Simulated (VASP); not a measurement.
Write the native input for VASP 6.6.1 that does the following.

| Item | Value |
| --- | --- |
| Task | single point |
| Functional | PBE |
| Potentials or basis | VASP PAW PBE potentials, release 64 (Ga_d, P) |
| Cutoff | 520 eV |
| k mesh | 12 × 12 × 1 |
| Occupations | gaussian, width 0.02 eV |
| Spin | no spin polarisation |
| Dipole correction | yes |
| k mesh for the DOS | 18 × 18 × 1 |
| Occupations for the DOS | tetrahedron |
| Further INCAR settings | ALGO = Normal; EDIFF = 1e-06; NBANDS = 26 |

System: GaP, a sheet with vacuum.

```
Ga P
1.0
     3.89674    0.00000    0.00000
    -1.94837    3.37468    0.00000
     0.00000    0.00000   35.54946
Ga P
2 2
Direct
  0.33333 0.66667 0.19540
  0.33333 0.66667 0.33906
  0.00000 0.00000 0.18453
  0.00000 0.00000 0.34994
```

The input as run:

POSCAR

```
GaP
1.0
    3.8967407939      0.0000003141      0.0000000000
   -1.9483706690      3.3746763624      0.0000000000
    0.0000000000      0.0000000000     35.5494646826
Ga P
2 2
Direct
    0.3333333333      0.6666666667      0.1954031596
    0.3333333333      0.6666666667      0.3390633976
    0.0000000000      0.0000000000      0.1845292303
    0.0000000000      0.0000000000      0.3499373269
```

INCAR.step1

```
SYSTEM = GaP
PREC = Accurate ; ENCUT = 520
EDIFF = 1E-6 ; ISMEAR = 0
SIGMA = 0.02 ; LREAL = .False.
LASPH = .True. ; NELM = 100
ALGO = Normal ; ISIF = 2
LWAVE = .False. ; LCHARG = .True.
LDIPOL = .True. ; IDIPOL = 3
DIPOL = 0.5 0.5 0.267 ; GGA = PE
NBANDS = 26
```

KPOINTS.step1

```
regular mesh
0
Gamma
  12 12 1
  0 0 0
```

INCAR.step2

```
SYSTEM = GaP
PREC = Accurate ; ENCUT = 520
EDIFF = 1E-6 ; ISMEAR = -5
SIGMA = 0.02 ; LREAL = .False.
LASPH = .True. ; NELM = 100
ALGO = Normal ; ISIF = 2
LWAVE = .False. ; LCHARG = .False.
LDIPOL = .True. ; IDIPOL = 3
DIPOL = 0.5 0.5 0.267 ; GGA = PE
LORBIT = 11 ; NBANDS = 26
NEDOS = 2001 ; ICHARG = 11
```

KPOINTS.step2

```
regular mesh
0
Gamma
  18 18 1
  0 0 0
```

Potentials or basis: VASP PAW PBE potentials, release 64 (Ga_d, P).

Command:

```sh
$ cat potpaw_PBE.64/Ga_d/POTCAR potpaw_PBE.64/P/POTCAR > POTCAR
$ cp INCAR.step1 INCAR
$ cp KPOINTS.step1 KPOINTS
$ mpirun -np 1 vasp_std > vasp.out
$ cp INCAR.step2 INCAR
$ cp KPOINTS.step2 KPOINTS
$ mpirun -np 1 vasp_std > vasp.out
```

It gave:

```json
{
  "Valence electrons inside the program's atomic spheres": "Ga 11.69; P 2.53"
}
```

Run time: 12 min on 1 thread of Intel(R) Xeon(R) Platinum 8259CL CPU @ 2.50GHz (Skylake/Cascade Lake), with other jobs on the host, peak memory 0.73 GiB.
